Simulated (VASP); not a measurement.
Write the native input for VASP 6.6.1 that does the following.

- Task: single point
- Functional: PBEsol
- Potentials or basis: VASP PAW PBE potentials, release 64 (Cr_pv)
- Cutoff: 520 eV
- k mesh: 18 × 18 × 18
- Occupations: methfessel-paxton, width 0.1 eV
- Spin: no spin polarisation
- Dipole correction: no
- Further INCAR settings: ALGO = Fast; EDIFF = 1e-06; NBANDS = 19

The structure of Cr lies in POSCAR:

```
Cr
1.0
    2.8283655060      0.0000000000      0.0000000000
    0.0000000000      2.8283655060      0.0000000000
    0.0000000000      0.0000000000      2.8072583007
Cr
2
Direct
    0.0000000000      0.0000000000      0.0000000000
    0.5000000000      0.5000000000      0.5000000000
```

The input as run:

INCAR

```
  ALGO = Fast
  EDIFF = 1E-6
  ENCUT = 520
  GGA = PS
  ISIF = 2
  ISMEAR = 1
  LASPH = True
  LCHARG = False
  LREAL = False
  LWAVE = False
  NBANDS = 19
  NELM = 60
  PREC = Accurate
  SIGMA = 0.1
```

KPOINTS

```
k-points
0
Gamma
  18 18 18
```

Potentials or basis: VASP PAW PBE potentials, release 64 (Cr_pv).

Run with:

```console
$ cat potpaw_PBE.64/Cr_pv/POTCAR > POTCAR
$ mpirun -np 1 vasp_std > vasp.out
```

It gave:

* Pressure: -2.8 GPa
* Band gap on the k mesh: zero (band 12 reaches 12.43 eV, above the bottom of band 13 at 10.79 eV)

Caveat: the PAW data sets were made with another functional, which shifts forces and pressure a little; the run has no spin polarisation.

Run time: 110 s on 1 thread of Intel(R) Xeon(R) Platinum 8488C (Sapphire Rapids) (shared host), peak memory 0.29 GiB.
